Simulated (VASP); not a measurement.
# Al3GaAs4 (P-4m2) in VASP: relaxation of cell and atoms with PBE

Aim: the relaxation of cell and atoms of Al3GaAs4 with PBE.

All numbers are computed with VASP 6.6.1; they aren't measurements. Logs are shortened: lines on timing, memory, paths and dates and some standing lists are left out, and cuts for length are marked.

## (1) The cell of the first run

Symmetry: P-4m2, No. 115, tetragonal system. Conventional cell: a = 4.055 Å, b = 4.055 Å, c = 11.456 Å, α = 90.00°, β = 90.00°, γ = 90.00°. Al (site symmetry 2mm) has 4 As at 2.48 Å within 3.3 Å. Al (site symmetry -4m2) has 4 As at 2.48 Å within 3.3 Å. Ga (site symmetry -4m2) has 4 As at 2.49 Å within 3.3 Å. As (site symmetry 2mm) has 2 Al at 2.48 Å and 2 Ga at 2.49 Å within 3.3 Å. Within 3.3 Å of As (site symmetry 2mm) lie 4 Al at 2.48 Å.

## (2) Relaxation of cell and atoms, PBE

INCAR reads:

```
SYSTEM = Al3GaAs4
PREC = Accurate
ENCUT = 600
EDIFF = 1E-7
ISMEAR = 0
SIGMA = 0.01
LREAL = .FALSE.
LASPH = .TRUE.
NELM = 80
ALGO = Normal
ISIF = 3
LWAVE = .FALSE.
LCHARG = .FALSE.
GGA = PE
IBRION = 2
NSW = 80
EDIFFG = -0.001
```

KPOINTS reads:

```
Automatic mesh
0
G
  8 8 4
  0 0 0
```

POSCAR reads:

```
Al3GaAs4
1.0
    4.0554811000      0.0000000000      0.0000000000
    0.0000000000      4.0554811000      0.0000000000
    0.0000000000      0.0000000000     11.4558324000
Al Ga As
3 1 4
Direct
    0.0000000000      0.0000000000      0.7497630000
    0.0000000000      0.0000000000      0.2502370000
    0.5000000000      0.5000000000      0.5000000000
    0.5000000000      0.5000000000      0.0000000000
    0.5000000000      0.0000000000      0.8741310000
    0.0000000000      0.5000000000      0.1258690000
    0.5000000000      0.0000000000      0.3751050000
    0.0000000000      0.5000000000      0.6248950000
```

Potentials or basis: VASP PAW PBE potentials, release 64 (Al, Ga_d, As).

Run with:

```
cat potpaw_PBE.64/Al/POTCAR potpaw_PBE.64/Ga_d/POTCAR potpaw_PBE.64/As/POTCAR > POTCAR
mpirun -np 1 vasp_std > vasp.out
```

OUTCAR:

```text
SYSTEM = Al3GaAs4
   PREC = Accurate
   ENCUT = 600
   EDIFF = 1E-7
   ISMEAR = 0
   LREAL = .FALSE.
   LASPH = .TRUE.
   NELM = 80
   ISIF = 3
   GGA = PE
   IBRION = 2
   NSW = 80
   EDIFFG = -0.001

 ion  position               nearest neighbor table
   1  0.000  0.000  0.750-   5 2.48   5 2.48   8 2.48   8 2.48
   2  0.000  0.000  0.250-   6 2.48   6 2.48   7 2.48   7 2.48
   3  0.500  0.500  0.500-   7 2.48   8 2.48   7 2.48   8 2.48
   4  0.500  0.500  0.000-   5 2.49   6 2.49   5 2.49   6 2.49
   5  0.500  0.000  0.874-   1 2.48   1 2.48   4 2.49   4 2.49
   6  0.000  0.500  0.126-   2 2.48   2 2.48   4 2.49   4 2.49
   7  0.500  0.000  0.375-   2 2.48   2 2.48   3 2.48   3 2.48
   8  0.000  0.500  0.625-   1 2.48   1 2.48   3 2.48   3 2.48

  LATTYP: Found a simple tetragonal cell.
 ALAT       =     4.0554811000
 C/A-ratio  =     2.8247776571

  Lattice vectors:

 A1 = (   4.0554811000,   0.0000000000,   0.0000000000)
 A2 = (   0.0000000000,   4.0554811000,   0.0000000000)
 A3 = (   0.0000000000,   0.0000000000,  11.4558324000)

Analysis of symmetry for initial positions (statically):
=====================================================================
 Subroutine PRICEL returns:
 Original cell was already a primitive cell.

 Routine SETGRP: Setting up the symmetry group for a
 simple tetragonal supercell.

 Subroutine GETGRP returns: Found  8 space group operations
 (whereof  8 operations were pure point group operations)
 out of a pool of 16 trial point group operations.

The static configuration has the point symmetry D_2d.

Analysis of symmetry for dynamics (positions and initial velocities):
=====================================================================
 Subroutine PRICEL returns:
 Original cell was already a primitive cell.

 Routine SETGRP: Setting up the symmetry group for a
 simple tetragonal supercell.

 Subroutine GETGRP returns: Found  8 space group operations
 (whereof  8 operations were pure point group operations)
 out of a pool of 16 trial point group operations.

The dynamic configuration has the point symmetry D_2d.

 Subroutine INISYM returns: Found  8 space group operations
 (whereof  8 operations are pure point group operations),
 and found     1 'primitive' translations

----------------------------------------------------------------------------------------

                                     Primitive cell

  volume of cell :     188.4132

  direct lattice vectors                    reciprocal lattice vectors
     4.055481100  0.000000000  0.000000000     0.246579869  0.000000000  0.000000000
     0.000000000  4.055481100  0.000000000     0.000000000  0.246579869  0.000000000
     0.000000000  0.000000000 11.455832400     0.000000000  0.000000000  0.087291780

  length of vectors
     4.055481100  4.055481100 11.455832400     0.246579869  0.246579869  0.087291780

  position of ions in fractional coordinates (direct lattice)
     0.000000000  0.000000000  0.749763000
     0.000000000  0.000000000  0.250237000
     0.500000000  0.500000000  0.500000000
     0.500000000  0.500000000  0.000000000
     0.500000000  0.000000000  0.874131000
     0.000000000  0.500000000  0.125869000
     0.500000000  0.000000000  0.375105000
     0.000000000  0.500000000  0.624895000

  ion indices of the primitive-cell ions
   primitive index   ion index
                 1           1
                 2           2
                 3           3
                 4           4
                 5           5
                 6           6
                 7           7
                 8           8

----------------------------------------------------------------------------------------

 KPOINTS: Automatic mesh

Automatic generation of k-mesh.
 Grid dimensions read from file:
 generate k-points for:    8    8    4

 Generating k-lattice:

  Cartesian coordinates                     Fractional coordinates (reciprocal lattice)
     0.030822484  0.000000000  0.000000000     0.125000000  0.000000000  0.000000000
     0.000000000  0.030822484  0.000000000     0.000000000  0.125000000  0.000000000
     0.000000000  0.000000000  0.021822945     0.000000000  0.000000000  0.250000000

  Length of vectors
     0.030822484  0.030822484  0.021822945

  Shift w.r.t. Gamma in fractional coordinates (k-lattice)
     0.000000000  0.000000000  0.000000000

 Subroutine IBZKPT returns following result:
 ===========================================

 Found     45 irreducible k-points:

 Following reciprocal coordinates:
            Coordinates               Weight
  0.000000  0.000000  0.000000      1.000000
  0.125000  0.000000  0.000000      4.000000
  0.250000  0.000000  0.000000      4.000000
  0.375000  0.000000  0.000000      4.000000
  0.500000  0.000000  0.000000      2.000000
  0.125000  0.125000  0.000000      4.000000
[... 16 lines left out ...]
  0.375000  0.125000  0.250000     16.000000
  0.500000  0.125000  0.250000      8.000000
 [... further k-points ...]
   k-points           NKPTS =     45   k-points in BZ     NKDIM =     45   number of bands    NBANDS=     26
   number of dos      NEDOS =    301   number of ions     NIONS =      8
   total plane-waves  NPLWV =  98304
   dimension x,y,z NGX =    32 NGY =   32 NGZ =   96
   dimension x,y,z NGXF=    64 NGYF=   64 NGZF=  192
   ions per type =               3   1   4
   NGX,Y,Z   is equivalent  to a cutoff of  13.12, 13.12, 13.93 a.u.
   NGXF,Y,Z  is equivalent  to a cutoff of  26.24, 26.24, 27.86 a.u.
 SYSTEM =  Al3GaAs4
   PREC   = accura    normal or accurate (medium, high low for compatibility)
   ISTART =      0    job   : 0-new  1-cont  2-samecut
   ICHARG =      2    charge: 1-file 2-atom 10-const
   ISPIN  =      1    spin polarized calculation?
   LNONCOLLINEAR =      F non collinear calculations
   LSORBIT =      F    spin-orbit coupling
   LASPH  =      T    aspherical Exc in radial PAW
   ENCUT  =  600.0 eV  44.10 Ry    6.64 a.u.   8.10  8.10 22.88*2*pi/ulx,y,z
   NELM   =     80;   NELMIN=  2; NELMDL= -5     # of ELM steps
   EDIFF  = 0.1E-06   stopping-criterion for ELM
   LREAL  =      F    real-space projection
   EDIFFG = -.1E-02   stopping-criterion for IOM
   NSW    =     80    number of steps for IOM
   IBRION =      2    ionic relax: 0-MD 1-quasi-New 2-CG
   NFREE  =      1    steps in history (QN), initial steepest desc. (CG)
   ISIF   =      3    stress and relaxation
   ISYM   =      2    0-nonsym 1-usesym 2-fastsym
   POTIM  = 0.5000    time-step for ionic-motion
   TEBEG  =    0.0;   TEEND  =   0.0 temperature during run
   PSTRESS=    0.0 pullay stress
   NELECT =      42.0000    total number of electrons
   NUPDOWN=      -1.0000    fix difference up-down
   EMIN   =  10.00;   EMAX   =-10.00  energy-range for DOS
   EFERMI =   0.00;   METHOD = LEGACY
   ISMEAR =     0;   SIGMA  =   0.01  broadening in eV -4-tet -1-fermi 0-gaus
   EFERMI_NEDOS =   21; number of points for ismear=-14 and -15
   IALGO  =     38    algorithm
   IMIX   =      4    mixing-type and parameters
     AMIX     =   0.40;   BMIX     =  1.00
     AMIX_MAG =   1.60;   BMIX_MAG =  1.00
  volume/ion in A,a.u.               =      23.55       158.93
  Fermi-wavevector in a.u.,A,eV,Ry     =   0.992630  1.875799 13.406019  0.985315
  Thomas-Fermi vector in A             =   2.124455
   LORBIT       =      0    0 simple, 1 ext, 2 COOP (PROOUT), +10 PAW based schemes
   GGA     = PE    functional components
   LHFCALC =     F    Hartree Fock is set to
   AEXX    =    0.0000 exact exchange contribution
   IVDW    =     0    specifies the selected vdW correction
   LEPSILON=     F    determine dielectric tensor
   LRPA    =     F    only Hartree local field effects (RPA)
 conjugate gradient relaxation of ions
 non-spin polarized calculation
 Gauss-broadening in eV      SIGMA  =   0.01
  energy-cutoff  :      600.00
  volume of cell :      188.41
 maximum number of plane-waves:      6352
   NGX = 17   NGY = 17   NGZ = 45

--------------------------------------- Ionic step        1  -------------------------------------------

 number of electron      42.0000018 magnetization

 Free energy of the ion-electron system (eV)
  ---------------------------------------------------
  ext. energy  EPLUGINS =         0.00000000
  ---------------------------------------------------
  free energy    TOTEN  =       -36.42593232 eV

  energy without entropy =      -36.42593232  energy(sigma->0) =      -36.42593232

------------------------ aborting loop because EDIFF is reached ----------------------------------------

  FORCE on cell =-STRESS in cart. coord.  units (eV):
  Direction    XX          YY          ZZ          XY          YZ          ZX
  --------------------------------------------------------------------------------------
  -------------------------------------------------------------------------------------
  Total        0.1778596      0.1778596      0.1884702      0.0000000      0.0000000      0.0000000
  in kB        1.5124343      1.5124343      1.6026620      0.0000000      0.0000000      0.0000000
  external PRESSURE =       1.5425102 kB  Pullay stress =       0.0000000 kB
[... 237 lines left out ...]
  energy  without entropy=      -36.4261359713  energy(sigma->0) =      -36.42613597

--------------------------------------- Ionic step        7  -------------------------------------------

 number of electron      42.0000018 magnetization

 Free energy of the ion-electron system (eV)
  ---------------------------------------------------
  ext. energy  EPLUGINS =         0.00000000
  ---------------------------------------------------
  free energy    TOTEN  =       -36.42613619 eV

  energy without entropy =      -36.42613619  energy(sigma->0) =      -36.42613619

 E-fermi :   3.6047     XC(G=0):  -9.0125

 val. band max:        3.5482289577   @ k =   0.0000   0.0000   0.0000
 cond. band min:       4.8037850002   @ k =   0.0000   0.0000   0.0000
 fundamental gap:      1.2555560425
 Fermi energy:         3.6046604663

 k-point     1 :       0.0000    0.0000    0.0000
  band No.  band energies     occupation
      1     -10.9393      2.00000
      2     -10.8724      2.00000
      3     -10.8724      2.00000
      4     -10.8352      2.00000
      5     -10.8196      2.00000
      6      -8.3040      2.00000
[... 685 lines left out ...]
     25       7.1240      0.00000
     26       7.8174      0.00000

 [... further k-points ...]

------------------------ aborting loop because EDIFF is reached ----------------------------------------

  FORCE on cell =-STRESS in cart. coord.  units (eV):
  Direction    XX          YY          ZZ          XY          YZ          ZX
  --------------------------------------------------------------------------------------
  -------------------------------------------------------------------------------------
  Total       -0.0027450     -0.0027450     -0.0032159      0.0000000      0.0000000      0.0000000
  in kB       -0.0232872     -0.0232872     -0.0272829      0.0000000      0.0000000      0.0000000
  external PRESSURE =      -0.0246191 kB  Pullay stress =       0.0000000 kB
[... 23 lines left out ...]
  FREE ENERGIE OF THE ION-ELECTRON SYSTEM (eV)
  ---------------------------------------------------
  free  energy   TOTEN  =       -36.4261361861 eV

  energy  without entropy=      -36.4261361861  energy(sigma->0) =      -36.42613619

 reached required accuracy - stopping structural energy minimisation
```

It took 19 min on 1 thread of Intel Xeon 8259CL, shared host; peak memory 0.47 GiB.

Results:

```
Free energy                           : -36.4261 eV
Relaxed volume                        : 23.61 Å³/atom
Relaxed cell                          : a = 4.058 Å, b = 4.058 Å, c = 11.466 Å, α = 90.00°, β = 90.00°, γ = 90.00°
Space group after relaxing (to 0.1 Å) : P-4m2 (No. 115)
Energy gained by relaxing             : 0.0 meV/atom
Ionic steps                           : 7
Pressure after relaxing               : 0.0 GPa
Band gap on the k mesh                : 1.26 eV
```

Step by step:
```csv
step,energy change (eV),largest force (eV/Å),pressure (GPa),volume (Å³)
1,0.0000,0.0043,0.15,188.41
2,-0.0002,0.0032,-0.06,189.03
3,-0.0002,0.0035,0.00,188.84
4,-0.0002,0.0034,0.01,188.83
5,-0.0002,0.0021,0.01,188.83
6,-0.0002,0.0018,0.00,188.84
7,-0.0002,0.0008,0.00,188.86
```

Final structure:
```cif
data_structure
_symmetry_space_group_name_H-M 'P 1'
_symmetry_Int_Tables_number 1
_cell_length_a 4.0584
_cell_length_b 4.0584
_cell_length_c 11.4660
_cell_angle_alpha 90.000
_cell_angle_beta 90.000
_cell_angle_gamma 90.000
_cell_volume 188.86
loop_
_atom_site_label
_atom_site_type_symbol
_atom_site_fract_x
_atom_site_fract_y
_atom_site_fract_z
_atom_site_occupancy
Al1 Al 0.00000 0.00000 0.74974 1
Al2 Al 0.00000 0.00000 0.25026 1
Al3 Al 0.50000 0.50000 0.50000 1
Ga1 Ga 0.50000 0.50000 0.00000 1
As1 As 0.50000 0.00000 0.87409 1
As2 As 0.00000 0.50000 0.12591 1
As3 As 0.50000 0.00000 0.37511 1
As4 As 0.00000 0.50000 0.62489 1
```

Levels at points of the mesh, in eV from the valence-band top:
| k point | band 18 | band 19 | band 20 | band 21 | band 22 | band 23 | band 24 | band 25 |
| --- | --- | --- | --- | --- | --- | --- | --- | --- |
| (0.00, 0.00, 0.00) | -1.33 | -0.02 | 0.00 | 0.00 | 1.26 | 1.51 | 2.15 | 2.39 |
| (0.50, 0.00, 0.00) | -0.90 | -0.89 | -0.85 | -0.79 | 1.43 | 1.95 | 3.13 | 3.21 |
| (0.50, 0.50, 0.00) | -2.20 | -2.19 | -2.19 | -2.19 | 1.50 | 1.50 | 1.87 | 2.37 |
| (0.00, 0.00, 0.50) | -0.60 | -0.60 | -0.43 | -0.43 | 1.59 | 1.86 | 2.35 | 2.58 |
| (0.50, 0.00, 0.50) | -0.96 | -0.96 | -0.92 | -0.81 | 2.20 | 2.77 | 2.77 | 2.85 |
| (0.50, 0.50, 0.50) | -2.54 | -2.54 | -2.53 | -2.53 | 2.41 | 2.41 | 2.67 | 2.67 |
